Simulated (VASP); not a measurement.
Set up this calculation in VASP 6.6.1, as the native input.

```
Task                   : single point
Functional             : r2SCAN
Potentials or basis    : VASP PAW PBE potentials, release 64 (Mg, O)
Cutoff                 : 580 eV
k mesh                 : 6 × 4 × 1, shifted
Occupations            : fermi-dirac, width 0.1286 eV
Spin                   : no spin polarisation
Dipole correction      : yes
Electric field (eV/Å)  : 0.194 eV/Å
Further INCAR settings : ALGO = Normal; EDIFF = 1e-06; NBANDS = 36; EFIELD = 0.194
```

The system is MgO, a slab with vacuum.

```
Mg O
1.0
     3.11397    0.00000    0.00000
    -0.02210    4.34849    0.00000
     0.00000    0.00000   24.67014
Mg O
6 6
Direct
  0.25282 0.22565 0.34455
  0.74688 0.75446 0.40911
  0.23407 0.25396 0.46896
  0.73053 0.76767 0.53434
  0.26175 0.26388 0.59336
  0.72175 0.77401 0.65320
  0.24469 0.76415 0.34602
  0.76307 0.25728 0.40634
  0.23952 0.75193 0.46519
  0.75688 0.25968 0.52778
  0.25919 0.76453 0.59731
  0.74275 0.27786 0.65545
```

One way to write it, as run:

POSCAR

```
MgO
1.0
    3.1139740000      0.0000000000      0.0000000000
   -0.0220990000      4.3484920000      0.0000000000
    0.0000000000      0.0000000000     24.6701430800
Mg O
6 6
Direct
    0.2528190000      0.2256490000      0.3445460400
    0.7468810000      0.7544630000      0.4091097200
    0.2340660000      0.2539570000      0.4689570300
    0.7305310000      0.7676650000      0.5343448100
    0.2617520000      0.2638830000      0.5933625500
    0.7217490000      0.7740090000      0.6531979900
    0.2446870000      0.7641470000      0.3460199100
    0.7630720000      0.2572770000      0.4063426800
    0.2395230000      0.7519300000      0.4651852000
    0.7568760000      0.2596850000      0.5277840300
    0.2591900000      0.7645320000      0.5973105100
    0.7427510000      0.2778620000      0.6554539700
```

INCAR.step1

```
PREC = Accurate ; ENCUT = 580
ISMEAR = -1 ; SIGMA = 0.1286
LREAL = False ; LASPH = True
NELM = 120 ; LDIPOL = True
IDIPOL = 3 ; DIPOL = 0.5 0.5 0.500
NBANDS = 36 ; EFIELD = 0.194
GGA = PE ; ALGO = Normal
EDIFF = 1E-5 ; LWAVE = True
LCHARG = False ; GGA_COMPAT = False
NELMDL = -8
```

INCAR.step2

```
PREC = Accurate ; ENCUT = 580
EDIFF = 1E-6 ; ISMEAR = -1
SIGMA = 0.1286 ; LREAL = False
LASPH = True ; NELM = 120
ALGO = Normal ; ISIF = 2
LWAVE = False ; LCHARG = True
LDIPOL = True ; IDIPOL = 3
DIPOL = 0.5 0.5 0.500 ; METAGGA = R2SCAN
LMIXTAU = True ; LELF = True
LVHAR = True ; LVACPOTAV = True
NBANDS = 36 ; EFIELD = 0.194
ISTART = 1 ; GGA_COMPAT = False
```

KPOINTS

```
Automatic mesh
0
Gamma
  6 4 1
  0 0.5 0
```

Potentials or basis: VASP PAW PBE potentials, release 64 (Mg, O).

Launch:

```sh
$ cat potpaw_PBE.64/Mg/POTCAR potpaw_PBE.64/O/POTCAR > POTCAR
$ cp INCAR.step1 INCAR
$ mpirun -np 1 vasp_std > vasp.out
$ cp INCAR.step2 INCAR
$ mpirun -np 1 vasp_std > vasp.out
```

Results of the run:

| Property | Result |
| --- | --- |
| Largest force | 2.111 eV/Å |
| Band gap on the k mesh | 0.67 eV |

Caveat: semilocal functionals underestimate gaps, and a narrow one can read as zero; the PAW data sets were made with another functional, which shifts forces and pressure a little.

It took 26 min on 1 thread of Oxide Virtual Turin-like Processor, on a shared host, peak memory 0.47 GiB.
